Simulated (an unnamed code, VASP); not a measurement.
## One calculation of AgIrC6N6, two programs

```xyz
14
Lattice="0.0000 5.3546 5.3546 5.3546 0.0000 5.3546 5.3546 5.3546 0.0000" Properties=species:S:1:pos:R:3 pbc="T T T"
Ag    0.0000    0.0000    0.0000
Ir    5.3546    5.3546    5.3546
C     2.2032    5.3546    5.3546
C     5.3546    2.2032    5.3546
C     5.3546    5.3546    2.2032
C     8.5060    5.3546    5.3546
C     5.3546    8.5060    5.3546
C     5.3546    5.3546    8.5060
N     3.3664    5.3546    5.3546
N     5.3546    3.3664    5.3546
N     5.3546    5.3546    3.3664
N     7.3427    5.3546    5.3546
N     5.3546    7.3427    5.3546
N     5.3546    5.3546    7.3427
```

Alike in both runs: task relaxation of cell and atoms; functional PBE; k mesh 6 × 6 × 6; occupations gaussian, width 0.1 eV; no spin polarisation.

|  | VASP | unnamed code |
| --- | --- | --- |
| version | VASP 6.6.1 | unnamed code |
| potentials or method | VASP PAW PBE potentials, release 64 (Ag, Ir, C, N) | scalar-relativistic, plane waves, PAW |
| plane-wave cutoff (eV) | 600 | 420 |
| valence electrons in the cell | 74 | 90 |

```csv
,VASP,unnamed code,unnamed code less VASP
"gap on the k mesh at the Fermi level, each at its own relaxed structure (eV)",none,none,-
relaxed volume (Å³/atom),22.09,22.06,-0.032
relaxed length of the cell vector where the two differ most in proportion (Å),7.590,7.587,-0.0037
```

A gap of «none» marks a metal or a gap that the smearing closes. VASP's potentials hold 74 valence electrons a cell and the unnamed code's 90, so a difference there can come from the potentials and not from the codes.

Neither program's run includes spin-orbit coupling. Noted on VASP's run: the standard files for N, O and F lose accuracy on very short bonds.

Run times:

|  | VASP | unnamed code |
| --- | --- | --- |
| wall time | not given | 37 s |
| run on | 1 core | 1 thread |
| processor | virtual AMD Turin | Intel Xeon Platinum 8581C (Emerald Rapids) |
| launch command | `mpirun -np 1 vasp_std > vasp.out` | `dft run input.yaml --threads 1 --pin off --max-ram 2560MiB --backend cpu --events-out ev --progress --plain --runs-dir out` |

Each time is that of a single run on a host shared with other jobs, which can slow it. The unnamed code's time covers its whole relaxation, of 3 steps. The unnamed code was a development build.
